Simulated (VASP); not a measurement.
Input of a VASP 6.6.1 run:

INCAR

```
PREC     = Accurate       # precision mode
ENCUT    = 500            # plane-wave cutoff, eV
EDIFF    = 1E-6           # SCF threshold, eV
ISMEAR   = 1              # smearing method
SIGMA    = 0.0127         # smearing width, eV
LREAL    = False          # projectors in reciprocal space
LASPH    = True           # aspherical terms in the spheres
NELM     = 120            # most SCF steps
ALGO     = Normal         # electronic algorithm
ISIF     = 2              # what is computed and relaxed
LWAVE    = False          # write WAVECAR
LCHARG   = False          # write CHGCAR
GGA      = PE             # functional
IVDW     = 13             # dispersion correction
NBANDS   = 17             # bands
GGA_COMPAT= False
```

File KPOINTS:

```
regular mesh
0
Gamma
  4 4 4
```

The input POSCAR:

```
SnTe
1.0
    0.0000000000      3.1508500000      3.1508500000
    3.1508500000      0.0000000000      3.1508500000
    3.1508500000      3.1508500000      0.0000000000
Sn Te
1 1
Direct
    0.0026571398     -0.0004806967     -0.0003290520
    0.4975279854      0.5004472062      0.5003061268
```

Potentials or basis: VASP PAW PBE potentials, release 64 (Sn_d, Te).

Launch:

```bash
$ cat potpaw_PBE.64/Sn_d/POTCAR potpaw_PBE.64/Te/POTCAR > POTCAR
$ mpirun -np 1 vasp_std > vasp.out
```

Task: Estimate the dispersion energy per atom.

Result: -0.440 eV.

Task: Estimate the pressure.

Result: -0.6 GPa.

Task: Predict the largest force.

Result: 0.053 eV/Å.

Forces on the atoms (eV/Å):
```
Sn  -0.012  0.038  0.035
Te   0.012 -0.038 -0.035
```

Caveat: the k points lie up to 0.43 Å⁻¹ apart.

Cost: the PBE+D4 single point behind this (2 atoms in its input) took 15 s of wall time on one MPI rank of Intel Xeon 8481C. The host was shared with other jobs.
